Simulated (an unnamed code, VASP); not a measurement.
## WS2: VASP beside the unnamed code

INCAR

```
ALGO = Normal
EDIFF = 1E-7
ENCUT = 520
GGA = PE
ISIF = 2
ISMEAR = 0
IVDW = 12
LASPH = True
LCHARG = False
LREAL = False
LWAVE = False
NBANDS = 35
NELM = 60
PREC = Accurate
SIGMA = 0.05
```

The input KPOINTS:

```
k-points
0
Gamma
  12 12 4
```

The input POSCAR:

```
WS2
1.0
    3.1542061832      0.0000000000      0.0000000000
   -1.5771030916      2.7316226834      0.0000000000
    0.0000000000      0.0000000000     12.1399091344
W S
2 4
Direct
    0.3333333333      0.6666666667      0.2500000000
    0.6666666667      0.3333333333      0.7500000000
    0.3882457489      0.7764914978      0.6202874207
    0.6666666667      0.3333333333      0.1202874207
    0.3333333333      0.6666666667      0.8797125793
    0.6666666667      0.3333333333      0.3797125793
```

Input for the unnamed code:

```yaml
crystal:
  lattice:
    - [3.1542061832, 0.0, 0.0]
    - [-1.5771030916, 2.7316226834, 0.0]
    - [0.0, 0.0, 12.1399091344]
  atoms:
    - { symbol: W, position: [0.3333333333, 0.6666666667, 0.25] }
    - { symbol: W, position: [0.6666666667, 0.3333333333, 0.75] }
    - { symbol: S, position: [0.3882457489, 0.7764914978, 0.6202874207] }
    - { symbol: S, position: [0.6666666667, 0.3333333333, 0.1202874207] }
    - { symbol: S, position: [0.3333333333, 0.6666666667, 0.8797125793] }
    - { symbol: S, position: [0.6666666667, 0.3333333333, 0.3797125793] }
basis:
  ecutwfc: 420
kpoints:
  mp_grid: { grid: [12, 12, 4] }
hamiltonian:
  xc: pbe
  dispersion: d3bj
scf:
  occupations: { method: gaussian, width: 0.05 }
output:
  forces: true
  stress: true
  eigenvalues: true
```

Alike in both runs: task single point; functional PBE; dispersion D3(BJ); k mesh 12 × 12 × 4; occupations gaussian, width 0.05 eV; no spin polarisation.

|  | VASP | unnamed code |
| --- | --- | --- |
| version | VASP 6.6.1 | unnamed code |
| potentials or method | VASP PAW PBE potentials, release 64 (W_sv, S) | scalar-relativistic, plane waves, PAW |
| plane-wave cutoff (eV) | 520 | 420 |
| valence electrons in the cell | 52 | 52 |

VASP gave:

* gap on the k mesh at the Fermi level (eV): 0.85
* least direct gap on the mesh (eV): 1.34
* pressure (GPa): 1.8
* traceless stress, the component that is largest in VASP (GPa): 8.57
* rms of the force components (eV/Å): 1.288

Which values does the unnamed code return?

gap on the k mesh at the Fermi level (eV): 0.84; least direct gap on the mesh (eV): 1.32; pressure (GPa): 1.9; traceless stress, the component that is largest in VASP (GPa): 8.58; rms of the force components (eV/Å): 1.291.

Atom by atom the forces differ by 0.004 eV/Å (rms over components).

Spin-orbit coupling is off throughout.

Run times:

|  | VASP | unnamed code |
| --- | --- | --- |
| wall time | not given | 19 s |
| run on | 1 core | 2 threads |
| processor | AMD EPYC 7R13 | Arm Neoverse V2 |
| launch command | `mpirun -np 1 vasp_std > vasp.out` | `dft run input.yaml --threads 2 --pin off --max-ram 5120MiB --backend cpu --events-out ev --progress --plain --runs-dir out` |

Each run was timed once on a host shared with other jobs, which can slow it. A run may also have computed things that aren't shown. The unnamed code was a development build.
